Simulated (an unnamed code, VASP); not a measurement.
In3Se: VASP beside the unnamed code

```xyz
4
Lattice="4.5877 0.0000 0.0000 0.0000 4.5877 0.0000 0.0000 0.0000 4.5877" Properties=species:S:1:pos:R:3 pbc="T T T"
In    0.0000    2.2938    2.2938
In    2.2938    0.0000    2.2938
In    2.2938    2.2938    0.0000
Se    0.0000    0.0000    0.0000
```

Alike in both runs: functional PBEsol; dispersion D3(BJ); k mesh 10 × 10 × 10; occupations gaussian, width 0.1 eV; no spin polarisation.

The unnamed code relaxed the structure, and its values are those at the end. VASP's run is a single point on that final structure, the one shown.

```csv
,VASP,unnamed code
version,VASP 6.6.1,unnamed code
potentials or method,"VASP PAW PBE potentials, release 64 (In_d, Se)","scalar-relativistic, plane waves, PAW"
plane-wave cutoff (eV),520,420
valence electrons in the cell,45,55
```

|  | VASP | unnamed code | unnamed code less VASP |
| --- | --- | --- | --- |
| gap on the k mesh at the Fermi level (eV) | none | none | - |
| pressure (GPa) | 0.0 | 0.0 | +0.01 |

VASP's potentials were made for PBE, not for PBEsol, and the unnamed code warns of the same on its side. A gap of «none» marks a metal or a gap that the smearing closes. VASP's potentials hold 45 valence electrons a cell and the unnamed code's 55, so a difference there can come from the potentials and not from the codes.

How long it took:

|  | VASP | unnamed code |
| --- | --- | --- |
| wall time | not given | 5.5 s |
| run on | 1 core | 2 threads |
| processor | Intel Xeon 6975P-C (Granite Rapids) | Intel Xeon 6975P-C (Granite Rapids) |
| launch command | `mpirun -np 1 vasp_std > vasp.out` | `dft run input.yaml --threads 2 --pin off --max-ram 4096MiB --backend cpu --events-out ev --progress --plain --runs-dir out` |

Each run was timed once on a shared host, so it is rough. The unnamed code's time covers its whole relaxation, of 2 steps. The unnamed code was a development build. These times show the scale of the cost.
